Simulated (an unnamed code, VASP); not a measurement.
One calculation of ZnS, two programs

```xyz
8
Lattice="-3.8110 0.0000 0.0000 -1.9055 -3.3004 0.0000 0.0000 0.0000 14.4680" Properties=species:S:1:pos:R:3 pbc="T T T"
Zn   -1.9055   -1.1001   11.2680
Zn   -1.9055   -1.1001    5.0340
Zn   -3.8110   -2.2003    1.9170
Zn   -3.8110   -2.2003    8.1510
S    -1.9055   -1.1001    1.2000
S    -1.9055   -1.1001    7.4340
S    -3.8110   -2.2003    4.3170
S    -3.8110   -2.2003   10.5510
```

Alike in both runs: task single point; functional r2SCAN; k mesh 7 × 7 × 2; occupations gaussian, width 0.05 eV; no spin polarisation.

|  | VASP | unnamed code |
| --- | --- | --- |
| version | VASP 6.6.1 | unnamed code |
| potentials or method | VASP PAW PBE potentials, release 64 (Zn, S) | scalar-relativistic, plane waves, PAW |
| plane-wave cutoff (eV) | 520 | 500 |
| valence electrons in the cell | 72 | 72 |

The unnamed code gave:

| Item | Value |
| --- | --- |
| gap on the k mesh at the Fermi level (eV) | none |
| pressure (GPa) | -0.7 |
| traceless stress, the component that is largest in VASP (GPa) | -0.40 |
| rms of the force components (eV/Å) | 0.306 |

What did VASP give for the same quantities?

gap on the k mesh at the Fermi level (eV): none; pressure (GPa): -0.7; traceless stress, the component that is largest in VASP (GPa): -0.43; rms of the force components (eV/Å): 0.306.

VASP's potentials were made for PBE, not for r2SCAN. Atom by atom the forces differ by 0.006 eV/Å (rms over components). A gap of «none» marks a metal or a gap that the smearing closes.

Time and hardware:

- unnamed code: 9.6 s of wall time on 2 threads of an Intel Xeon 6975P-C (Granite Rapids), started by `dft run input.yaml --threads 2 --pin off --max-ram 5120MiB --backend cpu --events-out ev --progress --plain --runs-dir out`.

Each time is that of a single run on a host shared with other jobs, which can slow it. A run may also have computed things that aren't shown. The unnamed code was a development build. These times show the scale of the cost.
